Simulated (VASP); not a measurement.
Wanted: the native input for a VASP 6.6.1 run.

- Task: single point
- Functional: PBE
- Potentials or basis: VASP PAW PBE potentials, release 64 (Al, La, N)
- Cutoff: 520 eV
- k mesh: 1 × 1 × 1
- Occupations: fermi-dirac, width 0.01 eV
- Spin: collinear spin
- Fixed moment: 1 μB
- Dipole correction: no
- Further INCAR settings: LREAL = Auto; ALGO = Normal; EDIFF = 1e-06; NBANDS = 90

The structure of LaAl15N15 (a cell with a defect) lies in POSCAR:

```
LaAl15N15
1.0
    6.2595139100      0.0000000600      0.0000000000
   -3.1297570100      5.4208980300      0.0000000000
    0.0000000000      0.0000000000     10.0348065900
Al La N
15 1 15
Direct
    0.3376853398      0.1624351503      0.2408871869
    0.3508903808      0.1492875758      0.7650400132
    0.1666747786      0.3334501289      1.0069376935
    0.3376605267      0.6753732932      0.2409601222
    0.1675096655      0.8337792832      0.4936806973
    0.3507558785      0.7016240292      0.7649668038
    0.1627015479      0.8314148817      0.9995662506
    0.8247423250      0.1624600719      0.2409585262
    0.6663411943      0.3326258386      0.4936604837
    0.7983834640      0.1493318096      0.7649824088
    0.6687125729      0.3374411254      0.9995729638
    0.8333599022      0.6667780010      0.2448503463
    0.6663037108      0.8338115058      0.4936726233
    0.8333309860      0.6668243923      0.7445160865
    0.6686604458      0.8314745003      0.9995501266
    0.1667763605      0.3333162450      0.5049240129
    0.1666947775      0.3334130192      0.2026062209
    0.3320183722      0.1681065893      0.9535418546
    0.3533536567      0.1467615118      0.4281277522
    0.3532377969      0.7064695532      0.4281894287
    0.1617260245      0.8309090593      0.1862406269
    0.3320048998      0.6640883910      0.9534486995
    0.1613895560      0.8308375234      0.6870130397
    0.7936068323      0.1468649159      0.4281774142
    0.6692099510      0.3384063098      0.1862469779
    0.8360306888      0.1681275867      0.9534508044
    0.6693197663      0.3387612388      0.6870017893
    0.8333698220      0.6667541339      0.4373150130
    0.6691499477      0.8309728604      0.1862453643
    0.8333537205      0.6667876336      0.9349180953
    0.6693026350      0.8308627188      0.6870078066
```

The input as run:

INCAR

```
PREC = Accurate
ENCUT = 520
EDIFF = 1E-6
ISMEAR = -1
SIGMA = 0.01
LREAL = Auto
LASPH = T
NELM = 200
ALGO = Normal
ISIF = 2
LWAVE = F
LCHARG = T
ISPIN = 2
MAGMOM = 0 0.02 0.01 0 0 0.02 0 0 0 0.02 0 0 0 0.01 0 0.01 0.02 0.02 0 0 0 0.02 0.03 0 0 0.02 0.03 0.04 0 0 0.03
LORBIT = 11
NUPDOWN = 1.0
LMAXMIX = 6
GGA = PE
LELF = T
LVHAR = T
NBANDS = 90
GGA_COMPAT = F
```

KPOINTS

```
regular mesh
0
Gamma
  1 1 1
```

Potentials or basis: VASP PAW PBE potentials, release 64 (Al, La, N).

Run with:

```bash
$ cat potpaw_PBE.64/Al/POTCAR potpaw_PBE.64/La/POTCAR potpaw_PBE.64/N/POTCAR > POTCAR
$ mpirun -np 1 vasp_gam > vasp.out
```

It gave:

```
Pressure                                              : 11.6 GPa
Largest force                                         : 0.039 eV/Å
Net moment                                            : 1.00 μB per cell
Site moments                                          : Al +0.00, +0.03, +0.02, -0.00, +0.01 (each value once); La +0.02; N +0.02, +0.00, +0.03, +0.04 (each value once) μB
Valence electrons inside the program's atomic spheres : Al 0.79, 0.80, 0.82 (each value once); La 9.25; N 3.87, 3.90, 3.92, 3.91, 3.84, 3.88 (each value once)
```

Caveat: the k points lie up to 1.16 Å⁻¹ apart, too coarse for converged energies, forces and pressures; the total moment is fixed, so each spin has its own Fermi level and the state may be an excited one.

It took 5.2 min on 1 thread of Intel(R) Xeon(R) Processor (Emerald Rapids) (shared host), peak memory 0.57 GiB.
